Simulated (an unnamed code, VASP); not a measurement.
## Two plane-wave programs on InP3

```
In P
1.0
     3.72450    2.15034    3.29500
    -3.72450    2.15034    3.29500
     0.00000   -4.30068    3.29500
In P
2 6
Cartesian
  0.0000 0.0000 7.1617
  0.0000 0.0000 2.7233
  0.0000 -2.3864 3.8420
  2.0667 1.1932 3.8420
  -2.0667 1.1932 3.8420
  -2.0667 -1.1932 6.0430
  0.0000 2.3864 6.0330
  2.0667 -1.1932 6.0430
```

Alike in both runs: task single point; functional r2SCAN; k mesh 5 × 5 × 5; occupations fermi-dirac, width 0.05 eV; no spin polarisation.

```csv
,VASP,unnamed code
version,VASP 6.6.1,unnamed code
potentials or method,"VASP PAW PBE potentials, release 64 (In_d, P)","scalar-relativistic, plane waves, PAW"
plane-wave cutoff (eV),550,600
valence electrons in the cell,56,56
```

The unnamed code gave:

```
rms of the force components (eV/Å) : 0.064
```

Estimate VASP's values.

rms of the force components (eV/Å): 0.106.

VASP's potentials were made for PBE, not for r2SCAN. Atom by atom the forces differ by 0.051 eV/Å (rms over components).

How long it took:

|  | VASP | unnamed code |
| --- | --- | --- |
| wall time | not given | 19 s |
| run on | 1 core | 4 threads |
| processor | virtual AMD Turin | Arm Neoverse V2 |
| launch command | `mpirun -np 1 vasp_std > vasp.out` | `dft run input.yaml --threads 4 --pin off --max-ram 14336MiB --backend cpu --events-out ev --progress --plain --runs-dir out` |

Each run was timed once on a host shared with other jobs, which can slow it. A time includes anything else that the run computed. The unnamed code was a development build.
